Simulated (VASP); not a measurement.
A run of VASP 6.6.1 is set up as follows.

Contents of INCAR:

```
PREC = Accurate ; ENCUT = 520
EDIFF = 1E-7 ; ISMEAR = 0
SIGMA = 0.1 ; LREAL = F
LASPH = T ; NELM = 100
ALGO = Normal ; ISIF = 2
LWAVE = F ; LCHARG = T
GGA = PE ; LELF = T
LVHAR = T ; NBANDS = 36
```

File KPOINTS:

```
Automatic mesh
0
Gamma
  3 3 2
```

POSCAR

```
AlB2N3
1.0
    0.0000000000      4.7055663126      0.0000000000
    4.0752089352     -2.3527831563      0.0000000000
    0.0000000000      0.0000000000     -6.7673570060
Al B N
2 4 6
Direct
    0.1843675655      0.0000000000      0.7500000000
    0.8156324345      0.0000000000      0.2500000000
    0.5144369216      0.6647539095      0.7500000000
    0.8496830121      0.3352460905      0.7500000000
    0.1503169879      0.6647539095      0.2500000000
    0.4855630784      0.3352460905      0.2500000000
    0.4352872972      0.6178987215      0.2500000000
    0.1987634286      0.0000000000      0.2500000000
    0.8173885757      0.3821012785      0.2500000000
    0.1826114243      0.6178987215      0.7500000000
    0.8012365714      0.0000000000      0.7500000000
    0.5647127028      0.3821012785      0.7500000000
```

Potentials or basis: VASP PAW PBE potentials, release 64 (Al, B, N).

Launch:

```sh
$ cat potpaw_PBE.64/Al/POTCAR potpaw_PBE.64/B/POTCAR potpaw_PBE.64/N/POTCAR > POTCAR
$ mpirun -np 1 vasp_std > vasp.out
```

Q: What does it give for the band gap on the k mesh?

A: 3.54 eV (least direct gap 3.56 eV).

Q: Predict the pressure.

A: 0.0 GPa.

Q: Estimate the largest force.

A: 0.017 eV/Å.

Stress tensor (GPa, compression positive):
```
 0.09  0.00  0.00
 0.00  0.08  0.00
 0.00  0.00 -0.16
```

Caveat: the k points lie up to 0.51 Å⁻¹ apart. A k mesh can miss the band edges.

The PBE single point behind this (12 atoms in its input) took 25 s of wall time on one MPI rank of Intel Xeon 6975P-C (Granite Rapids). The host was shared with other jobs.
